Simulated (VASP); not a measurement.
Crystal: Li.

```xyz
2
Lattice="3.5100 0.0000 0.0000 0.0000 3.5100 0.0000 0.0000 0.0000 3.5100" Properties=species:S:1:pos:R:3 pbc="T T T"
Li    0.0000    0.0000    0.0000
Li    1.7550    1.7550    1.7550
```

| Item | Value |
| --- | --- |
| Program | VASP 6.6.1 |
| Task | relaxation of cell and atoms |
| Functional | PBEsol |
| Potentials or basis | VASP PAW PBE potentials, release 64 (Li_sv) |
| Cutoff | 750 eV |
| k mesh | 6 × 6 × 6 |
| Occupations | gaussian, width 0.05 eV |
| Spin | collinear spin, zero start |
| Starting moments | [0.0, 0.0] μB |

At the start: pressure -0.9 GPa; volume 21.62 Å³/atom.

Task: How do energy, volume and symmetry change on relaxing?

Result: Over 3 steps the energy falls by 4.6 meV/atom and the volume is 20.34 Å³/atom (-5.9 %); space group Im-3m (No. 229, to 0.1 Å) before and after; moment 0.00 μB per cell.

Step by step:
```csv
step,energy change (eV),largest force (eV/Å),pressure (GPa),volume (Å³)
1,0.0000,0.0000,-0.94,43.24
2,-0.0041,0.0000,-0.73,42.46
3,-0.0092,0.0000,-0.17,40.69
```

Final structure:
```
Li
1.0
     3.43937    0.00000    0.00000
     0.00000    3.43937    0.00000
     0.00000    0.00000    3.43937
Li
2
Direct
  0.00000 0.00000 0.00000
  0.50000 0.50000 0.50000
```

Caveat: the PAW data sets were made with another functional, which shifts forces and pressure a little.

Time and hardware: the PBEsol cell relaxation behind this (2 atoms in its input) took 30 s of wall time on one MPI rank of Intel Xeon (Emerald Rapids). Command: `mpirun -np 1 vasp_std > vasp.out`. The host was shared with other jobs.
